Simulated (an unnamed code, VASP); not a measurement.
TiSeS in VASP and in the unnamed code

```
Ti S Se
1.0
     3.48837    0.00000    0.00000
    -1.74418    3.02101    0.00000
     0.00000    0.00000   30.30173
Ti S Se
1 1 1
Direct
  0.00000 0.00000 0.29995
  0.33333 0.66667 0.34369
  0.66667 0.33333 0.24739
```

Alike in both runs: task single point; functional PBE-based screened hybrid with a share of 0.3 of exact exchange and HFSCREEN = 0.5; k mesh 6 × 6 × 1; occupations fermi-dirac, width 0.02 eV; no spin polarisation.

```csv
,VASP,unnamed code
version,VASP 6.6.1,unnamed code
potentials or method,"VASP PAW PBE potentials, release 64 (Ti_sv, S, Se)",plane waves
plane-wave cutoff (eV),400,420
valence electrons in the cell,24,34
```

|  | VASP | unnamed code | unnamed code less VASP |
| --- | --- | --- | --- |
| rms of the force components (eV/Å) | 0.076 | 0.066 | -0.0108 |

VASP's potentials were made for PBE, not for PBE-based screened hybrid. Atom by atom the forces differ by 0.012 eV/Å (rms over components). The functional is the same, so the differences come from potentials, cutoffs and numerics. VASP's potentials hold 24 valence electrons a cell and the unnamed code's 34, so a difference there can come from the potentials and not from the codes. The unnamed code's warnings: stress exchange threshold loose, stress scf threshold loose.

Run times:

|  | VASP | unnamed code |
| --- | --- | --- |
| wall time | not given | 111 s |
| run on | 1 core | 4 threads |
| processor | Intel Xeon Platinum 8375C (Ice Lake) | Arm Neoverse V1 |
| launch command | `mpirun -np 1 vasp_std > vasp.out` | `dft run input.yaml --threads 4 --pin off --max-ram 4608MiB --backend cpu --events-out ev --progress --plain --runs-dir out` |

Each time is that of a single run on a shared host, so it is rough. A run may also have computed things that aren't shown. The unnamed code was a development build. These times show the scale of the cost.
